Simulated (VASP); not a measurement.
Crystal: AlN.

```
Al N
1.0
     3.12859    0.00000    0.00000
    -1.56429    2.70944    0.00000
     0.00000    0.00000    5.01696
Al N
2 2
Direct
  0.66667 0.33333 0.49929
  0.33333 0.66667 0.99929
  0.66667 0.33333 0.88071
  0.33333 0.66667 0.38071
```

```yaml
Program: VASP 6.6.1
Task: relaxation of cell and atoms
Functional: LDA
Potentials_or_basis: VASP PAW LDA potentials, release 64 (Al, N)
Cutoff: 600 eV
k_mesh: 9 × 9 × 6
Occupations: gaussian, width 0.02 eV
Spin: no spin polarisation
```

At the start: pressure -7.4 GPa; volume 10.63 Å³/atom.

Problem. How do energy, volume and symmetry change on relaxing?

Solution. Over 8 steps the energy falls by 9.5 meV/atom and the volume is 10.24 Å³/atom (-3.7 %); space group P6_3mc (No. 186, to 0.1 Å) before and after.

Step by step:
```tsv
step	energy change (eV)	largest force (eV/Å)	pressure (GPa)	volume (Å³)
1	0.0000	0.0034	-7.44	42.53
2	-0.0050	0.0240	7.79	39.56
3	-0.0378	0.0107	-0.04	40.96
4	-0.0378	0.0109	0.11	40.93
5	-0.0379	0.0149	0.12	40.92
6	-0.0379	0.0169	0.12	40.92
7	-0.0379	0.0085	-0.12	40.96
8	-0.0379	0.0016	-0.02	40.95
```

Final structure:
```
Al N
1.0
     3.09119    0.00000    0.00000
    -1.54560    2.67705    0.00000
     0.00000    0.00000    4.94802
Al N
2 2
Direct
  0.66667 0.33333 0.49904
  0.33333 0.66667 0.99904
  0.66667 0.33333 0.88096
  0.33333 0.66667 0.38096
```

The LDA cell relaxation behind this (4 atoms in its input) took 1.9 min (wall time) on one MPI rank of Intel Xeon (Emerald Rapids). The command was `mpirun -np 1 vasp_std > vasp.out`. The host was shared with other jobs.
